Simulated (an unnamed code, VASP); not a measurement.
**Two plane-wave programs on LiP2**

Contents of INCAR:

```
SYSTEM = LiP2
PREC = Accurate ; ENCUT = 600
EDIFF = 1E-6 ; ISMEAR = 0
SIGMA = 0.1 ; LREAL = .False.
LASPH = .True. ; NELM = 80
ALGO = Normal ; ISIF = 3
LWAVE = .False. ; LCHARG = .False.
GGA = PE ; IBRION = 2
NSW = 100 ; EDIFFG = -0.01
```

Contents of KPOINTS:

```
Automatic mesh
0
Gamma
  12 12 6
  0 0 0
```

POSCAR

```
LiP2
1.0
    4.7334026559      0.0000000000      0.0000000000
   -2.3667013280      4.0992469464      0.0000000000
    0.0000000000      0.0000000000      7.8132259691
Li P
3 6
Direct
    0.0000000000      0.0000000000      0.0000000000
    0.0000000000      0.0000000000      0.3333333333
    0.0000000000      0.0000000000      0.6666666667
    0.5000000000      0.5000000000      0.8079235994
    0.5000000000      0.0000000000      0.1412569327
    0.0000000000      0.5000000000      0.4745902661
    0.5000000000      0.5000000000      0.5254097339
    0.0000000000      0.5000000000      0.1920764006
    0.5000000000      0.0000000000      0.8587430673
```

Input for the unnamed code:

```yaml
crystal:
  lattice:
    - [4.7334026559, 0.0, 0.0]
    - [-2.366701328, 4.0992469464, 0.0]
    - [0.0, 0.0, 7.8132259691]
  atoms:
    - { symbol: Li, position: [0.0, 0.0, 0.0] }
    - { symbol: Li, position: [0.0, 0.0, 0.3333333333] }
    - { symbol: Li, position: [0.0, 0.0, 0.6666666667] }
    - { symbol: P, position: [0.5, 0.5, 0.8079235994] }
    - { symbol: P, position: [0.5, 0.0, 0.1412569327] }
    - { symbol: P, position: [0.0, 0.5, 0.4745902661] }
    - { symbol: P, position: [0.5, 0.5, 0.5254097339] }
    - { symbol: P, position: [0.0, 0.5, 0.1920764006] }
    - { symbol: P, position: [0.5, 0.0, 0.8587430673] }
basis:
  ecutwfc: 420
kpoints:
  mp_grid: { grid: [12, 12, 6] }
hamiltonian:
  xc: pbe
scf:
  occupations: { method: gaussian, width: 0.1 }
output:
  forces: true
  stress: true
  eigenvalues: true
relax:
  adjacent_minimum: "off"
  f_tol: 0.01
  max_steps: 80
  cell: { stress_tol: 0.05 }
```

Alike in both runs: task relaxation of cell and atoms; functional PBE; k mesh 12 × 12 × 6; occupations gaussian, width 0.1 eV; no spin polarisation.

|  | VASP | unnamed code |
| --- | --- | --- |
| version | VASP 6.6.1 | unnamed code |
| potentials or method | VASP PAW PBE potentials, release 64 (Li_sv, P) | scalar-relativistic, plane waves, PAW |
| plane-wave cutoff (eV) | 600 | 420 |
| valence electrons in the cell | 39 | 39 |

```csv
,VASP,unnamed code,unnamed code less VASP
"gap on the k mesh at the Fermi level, each at its own relaxed structure (eV)",none,none,-
relaxed volume (Å³/atom),16.94,17.00,+0.060
relaxed length of the cell vector where the two differ most in proportion (Å),7.815,7.842,+0.0263
```

A gap of «none» marks a metal or a gap that the smearing closes.

Noted on VASP's run: the cutoff is under 1.25 times that of the potentials, so the pressure is a little rough.

How long it took:

|  | unnamed code | VASP |
| --- | --- | --- |
| wall time | 191 s | not given |
| run on | 1 thread | 1 core |
| processor | Arm Neoverse V1 | Intel Xeon 6975P-C |
| launch command | `dft run input.yaml --threads 1 --pin off --max-ram 2560MiB --backend cpu --events-out ev --progress --plain --runs-dir out` | `mpirun -np 1 vasp_std > vasp.out` |

Each time is that of a single run on a host shared with other jobs, which can slow it. The unnamed code's time covers its whole relaxation, of 5 steps. The unnamed code was a development build.
